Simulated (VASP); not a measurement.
# AlN in VASP: single point with PBE+D3(BJ)

Aim: the single point of AlN with PBE+D3(BJ).

Everything below comes from runs of VASP 6.6.1. Logs are shortened: lines on timing, memory, paths and dates and some standing lists are left out, and cuts for length are marked.

### Step 1. The cell of the first run

The cell holds a slab with vacuum, 2 atoms: a = 3.121 Å, b = 3.121 Å, c = 15.500 Å, α = 90.00°, β = 90.00°, γ = 120.00°.

### Step 2. Single point, PBE+D3(BJ)

INCAR

```
SYSTEM = AlN
ALGO     = Normal         ! electronic algorithm
DIPOL    = 0.5 0.5 0.258
EDIFF    = 1E-6           ! SCF threshold, eV
ENCUT    = 520            ! plane-wave cutoff, eV
GGA      = PE             ! functional
GGA_COMPAT= .FALSE.      
IDIPOL   = 3            
ISIF     = 2              ! what is computed and relaxed
ISMEAR   = 0              ! smearing method
IVDW     = 12             ! dispersion correction
LASPH    = .TRUE.         ! aspherical terms in the spheres
LCHARG   = .FALSE.        ! write CHGCAR
LDIPOL   = .TRUE.       
LREAL    = .FALSE.        ! projectors in reciprocal space
LWAVE    = .FALSE.        ! write WAVECAR
NBANDS   = 11             ! bands
NELM     = 120            ! most SCF steps
NELMDL   = -8           
PREC     = Accurate       ! precision mode
SIGMA    = 0.05           ! smearing width, eV
```

KPOINTS

```
k-points
0
G
  9 9 1
  0 0 0
```

POSCAR

```
AlN
1.0
    3.1210849907      0.0000000000      0.0000000000
   -1.5605424954      2.7029388893      0.0000000000
    0.0000000000      0.0000000000     15.5000000000
Al N
1 1
Direct
    0.3333333333      0.6666666667      0.2580645161
    0.6666666667      0.3333333333      0.2580645161
```

Potentials or basis: VASP PAW PBE potentials, release 64 (Al, N).

Command:

```sh
$ cat potpaw_PBE.64/Al/POTCAR potpaw_PBE.64/N/POTCAR > POTCAR
$ mpirun -np 1 vasp_std > vasp.out
```

OUTCAR:

```text
SYSTEM = AlN
   EDIFF = 1E-6
   ENCUT = 520
   GGA = PE
   ISIF = 2
   ISMEAR = 0
   IVDW = 12
   LASPH = .TRUE.
   LREAL = .FALSE.
   NELM = 120
   NELMDL = -8
   PREC = Accurate
 IVDW          = 12

 ion  position               nearest neighbor table
   1  0.333  0.667  0.258-   2 1.80   2 1.80   2 1.80
   2  0.667  0.333  0.258-   1 1.80   1 1.80   1 1.80

  LATTYP: Found a hexagonal cell.
 ALAT       =     3.1210849907
 C/A-ratio  =     4.9662216973

  Lattice vectors:

 A1 = (   3.1210849907,   0.0000000000,   0.0000000000)
 A2 = (  -1.5605424954,   2.7029388893,   0.0000000000)
 A3 = (   0.0000000000,   0.0000000000,  15.5000000000)

Analysis of symmetry for initial positions (statically):
=====================================================================
 Subroutine PRICEL returns:
 Original cell was already a primitive cell.

 Routine SETGRP: Setting up the symmetry group for a
 hexagonal supercell.

 Subroutine GETGRP returns: Found 12 space group operations
 (whereof  6 operations were pure point group operations)
 out of a pool of 24 trial point group operations.

The static configuration has the point symmetry C_3v.
 The point group associated with its full space group is D_3h.

Analysis of symmetry for dynamics (positions and initial velocities):
=====================================================================
 Subroutine PRICEL returns:
 Original cell was already a primitive cell.

 Routine SETGRP: Setting up the symmetry group for a
 hexagonal supercell.

 Subroutine GETGRP returns: Found 12 space group operations
 (whereof  6 operations were pure point group operations)
 out of a pool of 24 trial point group operations.

The dynamic configuration has the point symmetry C_3v.
 The point group associated with its full space group is D_3h.

 Subroutine INISYM returns: Found 12 space group operations
 (whereof  6 operations are pure point group operations),
 and found     1 'primitive' translations

----------------------------------------------------------------------------------------

                                     Primitive cell

  volume of cell :     130.7596

  direct lattice vectors                    reciprocal lattice vectors
     3.121084991  0.000000000  0.000000000     0.320401400  0.184983834  0.000000000
    -1.560542495  2.702938889  0.000000000     0.000000000  0.369967669  0.000000000
     0.000000000  0.000000000 15.500000000     0.000000000  0.000000000  0.064516129

  length of vectors
     3.121084991  3.121084991 15.500000000     0.369967669  0.369967669  0.064516129

  position of ions in fractional coordinates (direct lattice)
     0.333333333  0.666666667  0.258064516
     0.666666667  0.333333333  0.258064516

  ion indices of the primitive-cell ions
   primitive index   ion index
                 1           1
                 2           2

----------------------------------------------------------------------------------------

 KPOINTS: k-points

Automatic generation of k-mesh.
 Grid dimensions read from file:
 generate k-points for:    9    9    1

 Generating k-lattice:

  Cartesian coordinates                     Fractional coordinates (reciprocal lattice)
     0.035600156  0.020553759  0.000000000     0.111111111  0.000000000  0.000000000
     0.000000000  0.041107519  0.000000000     0.000000000  0.111111111  0.000000000
     0.000000000  0.000000000  0.064516129     0.000000000  0.000000000  1.000000000

  Length of vectors
     0.041107519  0.041107519  0.064516129

  Shift w.r.t. Gamma in fractional coordinates (k-lattice)
     0.000000000  0.000000000  0.000000000

 Subroutine IBZKPT returns following result:
 ===========================================

 Found     12 irreducible k-points:

 Following reciprocal coordinates:
            Coordinates               Weight
  0.000000  0.000000  0.000000      1.000000
  0.111111 -0.000000  0.000000      6.000000
  0.222222 -0.000000  0.000000      6.000000
  0.333333 -0.000000  0.000000      6.000000
  0.444444 -0.000000  0.000000      6.000000
  0.111111  0.111111  0.000000      6.000000
  0.222222  0.111111  0.000000     12.000000
  0.333333  0.111111  0.000000     12.000000
  0.444444  0.111111  0.000000      6.000000
  0.222222  0.222222  0.000000      6.000000
  0.333333  0.222222  0.000000     12.000000
  0.333333  0.333333  0.000000      2.000000
   k-points           NKPTS =     12   k-points in BZ     NKDIM =     12   number of bands    NBANDS=     11
   number of dos      NEDOS =    301   number of ions     NIONS =      2
   total plane-waves  NPLWV =  69120
   dimension x,y,z NGX =    24 NGY =   24 NGZ =  120
   dimension x,y,z NGXF=    48 NGYF=   48 NGZF=  240
   ions per type =               1   1
   NGX,Y,Z   is equivalent  to a cutoff of  12.78, 12.78, 12.87 a.u.
   NGXF,Y,Z  is equivalent  to a cutoff of  25.57, 25.57, 25.74 a.u.
 SYSTEM =  AlN
   PREC   = accura    normal or accurate (medium, high low for compatibility)
   ISTART =      0    job   : 0-new  1-cont  2-samecut
   ICHARG =      2    charge: 1-file 2-atom 10-const
   ISPIN  =      1    spin polarized calculation?
   LNONCOLLINEAR =      F non collinear calculations
   LSORBIT =      F    spin-orbit coupling
   LASPH  =      T    aspherical Exc in radial PAW
   ENCUT  =  520.0 eV  38.22 Ry    6.18 a.u.   5.80  5.80 28.82*2*pi/ulx,y,z
   NELM   =    120;   NELMIN=  2; NELMDL= -8     # of ELM steps
   EDIFF  = 0.1E-05   stopping-criterion for ELM
   LREAL  =      F    real-space projection
   EDIFFG = 0.1E-04   stopping-criterion for IOM
   NSW    =      0    number of steps for IOM
   IBRION =     -1    ionic relax: 0-MD 1-quasi-New 2-CG
   NFREE  =      0    steps in history (QN), initial steepest desc. (CG)
   ISIF   =      2    stress and relaxation
   ISYM   =      2    0-nonsym 1-usesym 2-fastsym
   POTIM  = 0.5000    time-step for ionic-motion
   TEBEG  =    0.0;   TEEND  =   0.0 temperature during run
   PSTRESS=    0.0 pullay stress
   NELECT =       8.0000    total number of electrons
   NUPDOWN=      -1.0000    fix difference up-down
   EMIN   =  10.00;   EMAX   =-10.00  energy-range for DOS
   EFERMI =   0.00;   METHOD = LEGACY
   ISMEAR =     0;   SIGMA  =   0.05  broadening in eV -4-tet -1-fermi 0-gaus
   EFERMI_NEDOS =   21; number of points for ismear=-14 and -15
   IALGO  =     38    algorithm
   IMIX   =      4    mixing-type and parameters
     AMIX     =   0.40;   BMIX     =  1.00
     AMIX_MAG =   1.60;   BMIX_MAG =  1.00
  volume/ion in A,a.u.               =      65.38       441.20
  Fermi-wavevector in a.u.,A,eV,Ry     =   0.645080  1.219025  5.661770  0.416128
  Thomas-Fermi vector in A             =   1.712619
   LORBIT       =      0    0 simple, 1 ext, 2 COOP (PROOUT), +10 PAW based schemes
   GGA     = PE    functional components
   LHFCALC =     F    Hartree Fock is set to
   AEXX    =    0.0000 exact exchange contribution
   IVDW    =    12    specifies the selected vdW correction
   LEPSILON=     F    determine dielectric tensor
   LRPA    =     F    only Hartree local field effects (RPA)
 non-spin polarized calculation
 Gauss-broadening in eV      SIGMA  =   0.05
  energy-cutoff  :      520.00
  volume of cell :      130.76
 maximum number of plane-waves:      3545
 NGX is ok and might be reduce to    24
   NGX = 11   NGY = 11   NGZ = 57

 dipolmoment           0.000000      0.000000      0.000626 electrons x Angstroem

 number of electron       7.9999998 magnetization

 dipolmoment           0.000000      0.000000     -0.000001 electrons x Angstroem

 Free energy of the ion-electron system (eV)
  ---------------------------------------------------
  ext. energy  EPLUGINS =         0.00000000
  ---------------------------------------------------
  free energy    TOTEN  =       -13.86840312 eV

  energy without entropy =      -13.86840312  energy(sigma->0) =      -13.86840312

 E-fermi :  -3.2546     XC(G=0):  -2.6801

 val. band max:       -3.4961433481   @ k =   0.3333   0.3333   0.0000
 cond. band min:      -0.5746300531   @ k =   0.0000   0.0000   0.0000
 fundamental gap:      2.9215132950
 Fermi energy:        -3.2545750358

 k-point     1 :       0.0000    0.0000    0.0000
  band No.  band energies     occupation
      1     -17.1942      2.00000
      2      -5.7636      2.00000
      3      -4.2057      2.00000
      4      -4.2057      2.00000
      5      -0.5746      0.00000
      6       1.4357      0.00000
      7       1.8656      0.00000
      8       3.2604      0.00000
      9       3.5264      0.00000
     10       5.8303      0.00000
     11       6.1627      0.00000

 k-point     2 :       0.1111   -0.0000    0.0000
  band No.  band energies     occupation
      1     -17.0621      2.00000
      2      -5.5949      2.00000
      3      -4.8487      2.00000
      4      -4.3028      2.00000
      5      -0.1419      0.00000
      6       1.6258      0.00000
      7       2.1486      0.00000
      8       3.5901      0.00000
      9       3.6691      0.00000
     10       6.1163      0.00000
     11       6.1961      0.00000

 k-point     3 :       0.2222   -0.0000    0.0000
  band No.  band energies     occupation
      1     -16.6995      2.00000
      2      -6.1530      2.00000
      3      -5.1178      2.00000
      4      -4.5340      2.00000
      5       0.7675      0.00000
      6       2.0938      0.00000
      7       2.9354      0.00000
      8       4.0094      0.00000
      9       4.3854      0.00000
     10       6.0386      0.00000
     11       6.3100      0.00000
[... 99 lines left out ...]
 k-point    11 :       0.3333    0.2222    0.0000
  band No.  band energies     occupation
      1     -15.7070      2.00000
      2      -7.7840      2.00000
      3      -6.2647      2.00000
      4      -3.6570      2.00000
      5       2.3239      0.00000
      6       3.9272      0.00000
      7       5.2666      0.00000
      8       5.4954      0.00000
      9       6.6102      0.00000
     10       6.9261      0.00000
     11       7.5474      0.00000

 k-point    12 :       0.3333    0.3333    0.0000
  band No.  band energies     occupation
      1     -15.6068      2.00000
      2      -7.3317      2.00000
      3      -7.1089      2.00000
      4      -3.4961      2.00000
      5       2.5409      0.00000
      6       4.6229      0.00000
      7       4.8180      0.00000
      8       5.6808      0.00000
      9       7.1513      0.00000
     10       8.0350      0.00000
     11       8.4193      0.00000

------------------------ aborting loop because EDIFF is reached ----------------------------------------

 vacuum level on the upper side and lower side of the slab       (xc-potential included)        -0.105        -0.107

 Edisp (eV)   -0.18545

 E8    (eV) :    -0.0762

  FORCE on cell =-STRESS in cart. coord.  units (eV):
  Direction    XX          YY          ZZ          XY          YZ          ZX
  --------------------------------------------------------------------------------------
  -------------------------------------------------------------------------------------
  Total      -0.01592    -0.01592    -0.01397     0.00000     0.00000    -0.00000
  in kB      -0.19512    -0.19512    -0.17119     0.00000     0.00000    -0.00000
  external pressure =       -0.19 kB  Pullay stress =        0.00 kB

 VOLUME and BASIS-vectors are now :
 -----------------------------------------------------------------------------
  energy-cutoff  :      520.00
  volume of cell :      130.76
      direct lattice vectors                 reciprocal lattice vectors
     3.121084991  0.000000000  0.000000000     0.320401400  0.184983834  0.000000000
    -1.560542495  2.702938889  0.000000000     0.000000000  0.369967669  0.000000000
     0.000000000  0.000000000 15.500000000     0.000000000  0.000000000  0.064516129

 POSITION                                       TOTAL-FORCE (eV/Angst)
 -----------------------------------------------------------------------------------
     -0.00000      1.80196      4.00000        -0.000000     -0.000000     -0.000000
      1.56054      0.90098      4.00000         0.000000      0.000000      0.000000
 -----------------------------------------------------------------------------------
    total drift:                               -0.000001      0.000000     -0.000016

  FREE ENERGIE OF THE ION-ELECTRON SYSTEM (eV)
  ---------------------------------------------------
  free  energy   TOTEN  =       -14.0538564499 eV

  energy  without entropy=      -14.0538564499  energy(sigma->0) =      -14.05385645

 vacuum level on the upper side and lower side of the slab         1.748         1.748
```

It took 59 s on 1 thread of Intel Xeon 8259CL, shared host; peak memory 0.25 GiB.

Results:

```yaml
Free_energy: -14.0539 eV
Band_gap_on_the_k_mesh: 2.92 eV (least direct gap 3.63 eV)
Dispersion_energy_per_atom: -0.093 eV
```

Levels at points of the mesh, in eV from the valence-band top:
```tsv
k point	band 2	band 3	band 4	band 5	band 6	band 7
(0.00, 0.00, 0.00)	-2.27	-0.71	-0.71	2.92	4.93	5.36
```
